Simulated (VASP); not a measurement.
# HfH3 (P6/mmm) in VASP: further runs

The runs below take HfH3 through single point, relaxation of cell and atoms, with PBE.

Program: VASP 6.6.1. These are calculated values, not measurements. Logs are shortened: lines on timing, memory, paths and dates and some standing lists are left out, and cuts for length are marked.

## (1) The cell of the first run

Symmetry: P6/mmm, No. 191, hexagonal system. The conventional cell has a = 3.455 Å, b = 3.455 Å, c = 3.807 Å, α = 90.00°, β = 90.00°, γ = 120.00°. Within 2.5 Å of Hf (site symmetry 6/mmm) lie 8 H at 1.90 to 1.99 Å. Within 2.6 Å of H (site symmetry -6m2) lie 3 H at 1.99 Å and 3 Hf at 1.99 Å. H (site symmetry 6/mmm) has 2 Hf at 1.90 Å within 2.5 Å.

## (2) Single point, PBE

Contents of INCAR:

```
PREC     = Accurate       # precision mode
ENCUT    = 520            # plane-wave cutoff, eV
EDIFF    = 1E-6           # SCF threshold, eV
ISMEAR   = 0              # smearing method
SIGMA    = 0.1            # smearing width, eV
LREAL    = False          # projectors in reciprocal space
LASPH    = True           # aspherical terms in the spheres
NELM     = 100            # most SCF steps
ALGO     = Normal         # electronic algorithm
ISIF     = 2              # what is computed and relaxed
LWAVE    = False          # write WAVECAR
LCHARG   = False          # write CHGCAR
GGA      = PE             # functional
NBANDS   = 14             # bands
```

Contents of KPOINTS:

```
regular mesh
0
Gamma
  15 15 12
```

Contents of POSCAR:

```
HfH3
1.0
    3.4550757814      0.0000000000      0.0000000000
   -1.7275378907      2.9921833987      0.0000000000
    0.0000000000      0.0000000000      3.8067571629
Hf H
1 3
Direct
    0.0000000000      0.0000000000      0.0000000000
    0.3333333333      0.6666666667      0.0000000000
    0.6666666667      0.3333333333      0.0000000000
    0.0000000000      0.0000000000      0.5000000000
```

Potentials or basis: VASP PAW PBE potentials, release 64 (Hf_pv, H).

Run with:

```
$ cat potpaw_PBE.64/Hf_pv/POTCAR potpaw_PBE.64/H/POTCAR > POTCAR
$ mpirun -np 1 vasp_std > vasp.out
```

OUTCAR:

```text
PREC = Accurate
   ENCUT = 520
   EDIFF = 1E-6
   ISMEAR = 0
   LREAL = False
   LASPH = True
   NELM = 100
   ISIF = 2
   GGA = PE

 ion  position               nearest neighbor table
   1  0.000  0.000  0.000-   4 1.90   4 1.90   2 1.99   3 1.99   3 1.99   2 1.99   3 1.99   2 1.99

   2  0.333  0.667  0.000-   1 1.99   1 1.99   1 1.99
   3  0.667  0.333  0.000-   1 1.99   1 1.99   1 1.99
   4  0.000  0.000  0.500-   1 1.90   1 1.90

  LATTYP: Found a hexagonal cell.
 ALAT       =     3.4550757814
 C/A-ratio  =     1.1017868793

  Lattice vectors:

 A1 = (   3.4550757814,   0.0000000000,   0.0000000000)
 A2 = (  -1.7275378907,   2.9921833987,   0.0000000000)
 A3 = (   0.0000000000,   0.0000000000,   3.8067571629)

Analysis of symmetry for initial positions (statically):
=====================================================================
 Subroutine PRICEL returns:
 Original cell was already a primitive cell.

 Routine SETGRP: Setting up the symmetry group for a
 hexagonal supercell.

 Subroutine GETGRP returns: Found 24 space group operations
 (whereof 24 operations were pure point group operations)
 out of a pool of 24 trial point group operations.

The static configuration has the point symmetry D_6h.

Analysis of symmetry for dynamics (positions and initial velocities):
=====================================================================
 Subroutine PRICEL returns:
 Original cell was already a primitive cell.

 Routine SETGRP: Setting up the symmetry group for a
 hexagonal supercell.

 Subroutine GETGRP returns: Found 24 space group operations
 (whereof 24 operations were pure point group operations)
 out of a pool of 24 trial point group operations.

The dynamic configuration has the point symmetry D_6h.

 Subroutine INISYM returns: Found 24 space group operations
 (whereof 24 operations are pure point group operations),
 and found     1 'primitive' translations

----------------------------------------------------------------------------------------

                                     Primitive cell

  volume of cell :      39.3551

  direct lattice vectors                    reciprocal lattice vectors
     3.455075781  0.000000000  0.000000000     0.289429252  0.167102057  0.000000000
    -1.727537891  2.992183399  0.000000000     0.000000000  0.334204113  0.000000000
     0.000000000  0.000000000  3.806757163     0.000000000  0.000000000  0.262690778

  length of vectors
     3.455075781  3.455075781  3.806757163     0.334204113  0.334204113  0.262690778

  position of ions in fractional coordinates (direct lattice)
     0.000000000  0.000000000  0.000000000
     0.333333333  0.666666667  0.000000000
     0.666666667  0.333333333  0.000000000
     0.000000000  0.000000000  0.500000000

  ion indices of the primitive-cell ions
   primitive index   ion index
                 1           1
                 2           2
                 3           3
                 4           4

----------------------------------------------------------------------------------------

 KPOINTS: regular mesh

Automatic generation of k-mesh.
 Grid dimensions read from file:
 generate k-points for:   15   15   12

 Generating k-lattice:

  Cartesian coordinates                     Fractional coordinates (reciprocal lattice)
     0.019295283  0.011140137  0.000000000     0.066666667 -0.000000000  0.000000000
     0.000000000  0.022280274  0.000000000     0.000000000  0.066666667  0.000000000
     0.000000000  0.000000000  0.021890898     0.000000000  0.000000000  0.083333333

  Length of vectors
     0.022280274  0.022280274  0.021890898

  Shift w.r.t. Gamma in fractional coordinates (k-lattice)
     0.000000000  0.000000000  0.000000000

 Subroutine IBZKPT returns following result:
 ===========================================

 Found    189 irreducible k-points:

 Following reciprocal coordinates:
            Coordinates               Weight
  0.000000  0.000000  0.000000      1.000000
  0.066667  0.000000  0.000000      6.000000
  0.133333 -0.000000  0.000000      6.000000
  0.200000  0.000000  0.000000      6.000000
  0.266667 -0.000000  0.000000      6.000000
  0.333333  0.000000  0.000000      6.000000
[... 16 lines left out ...]
  0.333333  0.200000  0.000000     12.000000
  0.400000  0.200000  0.000000      6.000000
 [... further k-points ...]
   k-points           NKPTS =    189   k-points in BZ     NKDIM =    189   number of bands    NBANDS=     14
   number of dos      NEDOS =    301   number of ions     NIONS =      4
   total plane-waves  NPLWV =  21952
   dimension x,y,z NGX =    28 NGY =   28 NGZ =   28
   dimension x,y,z NGXF=    56 NGYF=   56 NGZF=   56
   ions per type =               1   3
   NGX,Y,Z   is equivalent  to a cutoff of  13.47, 13.47, 12.23 a.u.
   NGXF,Y,Z  is equivalent  to a cutoff of  26.95, 26.95, 24.46 a.u.
 SYSTEM =  unknown system
   PREC   = accura    normal or accurate (medium, high low for compatibility)
   ISTART =      0    job   : 0-new  1-cont  2-samecut
   ICHARG =      2    charge: 1-file 2-atom 10-const
   ISPIN  =      1    spin polarized calculation?
   LNONCOLLINEAR =      F non collinear calculations
   LSORBIT =      F    spin-orbit coupling
   LASPH  =      T    aspherical Exc in radial PAW
   ENCUT  =  520.0 eV  38.22 Ry    6.18 a.u.   6.42  6.42  7.08*2*pi/ulx,y,z
   NELM   =    100;   NELMIN=  2; NELMDL= -5     # of ELM steps
   EDIFF  = 0.1E-05   stopping-criterion for ELM
   LREAL  =      F    real-space projection
   EDIFFG = 0.1E-04   stopping-criterion for IOM
   NSW    =      0    number of steps for IOM
   IBRION =     -1    ionic relax: 0-MD 1-quasi-New 2-CG
   NFREE  =      0    steps in history (QN), initial steepest desc. (CG)
   ISIF   =      2    stress and relaxation
   ISYM   =      2    0-nonsym 1-usesym 2-fastsym
   POTIM  = 0.5000    time-step for ionic-motion
   TEBEG  =    0.0;   TEEND  =   0.0 temperature during run
   PSTRESS=    0.0 pullay stress
   NELECT =      13.0000    total number of electrons
   NUPDOWN=      -1.0000    fix difference up-down
   EMIN   =  10.00;   EMAX   =-10.00  energy-range for DOS
   EFERMI =   0.00;   METHOD = LEGACY
   ISMEAR =     0;   SIGMA  =   0.10  broadening in eV -4-tet -1-fermi 0-gaus
   EFERMI_NEDOS =   21; number of points for ismear=-14 and -15
   IALGO  =     38    algorithm
   IMIX   =      4    mixing-type and parameters
     AMIX     =   0.40;   BMIX     =  1.00
     AMIX_MAG =   1.60;   BMIX_MAG =  1.00
  volume/ion in A,a.u.               =       9.84        66.40
  Fermi-wavevector in a.u.,A,eV,Ry     =   1.131676  2.138558 17.424868  1.280692
  Thomas-Fermi vector in A             =   2.268376
   LORBIT       =      0    0 simple, 1 ext, 2 COOP (PROOUT), +10 PAW based schemes
   GGA     = PE    functional components
   LHFCALC =     F    Hartree Fock is set to
   AEXX    =    0.0000 exact exchange contribution
   IVDW    =     0    specifies the selected vdW correction
   LEPSILON=     F    determine dielectric tensor
   LRPA    =     F    only Hartree local field effects (RPA)
 non-spin polarized calculation
 Gauss-broadening in eV      SIGMA  =   0.10
  energy-cutoff  :      520.00
  volume of cell :       39.36
 maximum number of plane-waves:      1077
 NGX is ok and might be reduce to    28
   NGX = 13   NGY = 13   NGZ = 15

 number of electron      12.9999998 magnetization

 Free energy of the ion-electron system (eV)
  ---------------------------------------------------
  ext. energy  EPLUGINS =         0.00000000
  ---------------------------------------------------
  free energy    TOTEN  =       -20.80017554 eV

  energy without entropy =      -20.79480740  energy(sigma->0) =      -20.79749147

 E-fermi :   2.7016     XC(G=0):  -9.7107

 val. band max:        2.6988676396   @ k =   0.0000   0.0000   0.4167
 cond. band min:       2.7091115011   @ k =   0.0000   0.0000   0.5000
 fundamental gap:      0.0102438615
 Fermi energy:         2.7016203894

 k-point     1 :       0.0000    0.0000    0.0000
  band No.  band energies     occupation
      1     -28.7808      2.00000
      2     -28.7808      2.00000
      3     -28.7751      2.00000
      4      -7.4265      2.00000
      5      -3.2701      2.00000
      6       2.4587      1.99941
      7       2.5607      1.95378
      8       2.5607      1.95378
      9       5.9516      0.00000
     10       5.9516      0.00000
     11       7.6762      0.00000
     12      12.0360      0.00000
     13      14.6507      0.00000
     14      14.6507      0.00000

 k-point     2 :       0.0667    0.0000    0.0000
  band No.  band energies     occupation
      1     -28.7958      2.00000
      2     -28.7839      2.00000
      3     -28.7738      2.00000
      4      -7.3186      2.00000
      5      -3.2390      2.00000
      6       1.1849      2.00000
      7       2.6602      1.44159
      8       3.9931      0.00000
      9       5.6061      0.00000
     10       5.9253      0.00000
     11       8.1040      0.00000
     12      11.7026      0.00000
     13      14.1819      0.00000
     14      14.4333      0.00000

 k-point     3 :       0.1333   -0.0000    0.0000
  band No.  band energies     occupation
      1     -28.8379      2.00000
      2     -28.7924      2.00000
      3     -28.7699      2.00000
      4      -7.0040      2.00000
      5      -3.1502      2.00000
      6       0.0368      2.00000
      7       2.9555      0.00033
      8       4.9922      0.00000
      9       5.6085      0.00000
     10       5.8522      0.00000
     11       8.9545      0.00000
     12      10.9158      0.00000
     13      13.4251      0.00000
     14      13.8809      0.00000
[... 324 lines left out ...]
 k-point    23 :       0.3333    0.2000    0.0000
  band No.  band energies     occupation
      1     -29.0667      2.00000
      2     -28.9176      2.00000
      3     -28.7423      2.00000
      4      -3.8498      2.00000
      5      -2.8894      2.00000
      6      -2.6339      2.00000
      7       3.4266      0.00000
      8       4.6697      0.00000
      9       5.9443      0.00000
     10       6.6907      0.00000
     11       8.9823      0.00000
     12       9.2515      0.00000
     13      11.9973      0.00000
     14      13.6943      0.00000

 k-point    24 :       0.4000    0.2000    0.0000
  band No.  band energies     occupation
      1     -29.0729      2.00000
      2     -28.9253      2.00000
      3     -28.7412      2.00000
      4      -3.6625      2.00000
      5      -2.8748      2.00000
      6      -2.6964      2.00000
      7       3.4074      0.00000
      8       4.5997      0.00000
      9       5.7674      0.00000
     10       6.8646      0.00000
     11       8.7596      0.00000
     12       9.1883      0.00000
     13      11.9981      0.00000
     14      13.8881      0.00000

 [... further k-points ...]
[... 5 lines left out ...]
  --------------------------------------------------------------------------------------
  -------------------------------------------------------------------------------------
  Total       -0.1411722     -0.1411722     -0.1115398      0.0000000     -0.0000000      0.0000000
  in kB       -5.7472319     -5.7472319     -4.5408753      0.0000000     -0.0000000      0.0000000
  external PRESSURE =      -5.3451130 kB  Pullay stress =       0.0000000 kB

 VOLUME and BASIS-vectors are now :
 -----------------------------------------------------------------------------
  energy-cutoff  :      520.00
  volume of cell :       39.36
      direct lattice vectors                 reciprocal lattice vectors
     3.455075781  0.000000000  0.000000000     0.289429252  0.167102057  0.000000000
    -1.727537891  2.992183399  0.000000000     0.000000000  0.334204113  0.000000000
     0.000000000  0.000000000  3.806757163     0.000000000  0.000000000  0.262690778

 POSITION                                       TOTAL-FORCE (eV/Angst)
 -----------------------------------------------------------------------------------
      0.00000      0.00000      0.00000         0.000000      0.000000      0.000000
     -0.00000      1.99479      0.00000         0.000000     -0.000000      0.000000
      1.72754      0.99739      0.00000        -0.000000      0.000000     -0.000000
      0.00000      0.00000      1.90338         0.000000      0.000000      0.000000
 -----------------------------------------------------------------------------------
    total drift:                               -0.000000      0.000000     -0.000000

  FREE ENERGIE OF THE ION-ELECTRON SYSTEM (eV)
  ---------------------------------------------------
  free  energy   TOTEN  =       -20.8001755402 eV

  energy  without entropy=      -20.7948073953  energy(sigma->0) =      -20.79749147
```

It took 46 s on 1 thread of Intel Xeon 6975P-C (Granite Rapids), shared host; peak memory 0.23 GiB.

Results:

* Free energy: -20.8002 eV
* Pressure: -0.5 GPa

Levels at points of the mesh, in eV from the Fermi level:
```tsv
k point	band 3	band 4	band 5	band 6	band 7	band 8	band 9	band 10
(0.00, 0.00, 0.00)	-31.48	-10.13	-5.97	-0.24	-0.14	-0.14	3.25	3.25
(0.00, 0.00, 0.50)	-31.48	-9.57	-4.39	-0.11	0.01	0.01	2.36	2.36
```

Caveat: spin-orbit coupling is left out, which moves the levels of the heavy elements.

(Part 1 of 2 ends here.)
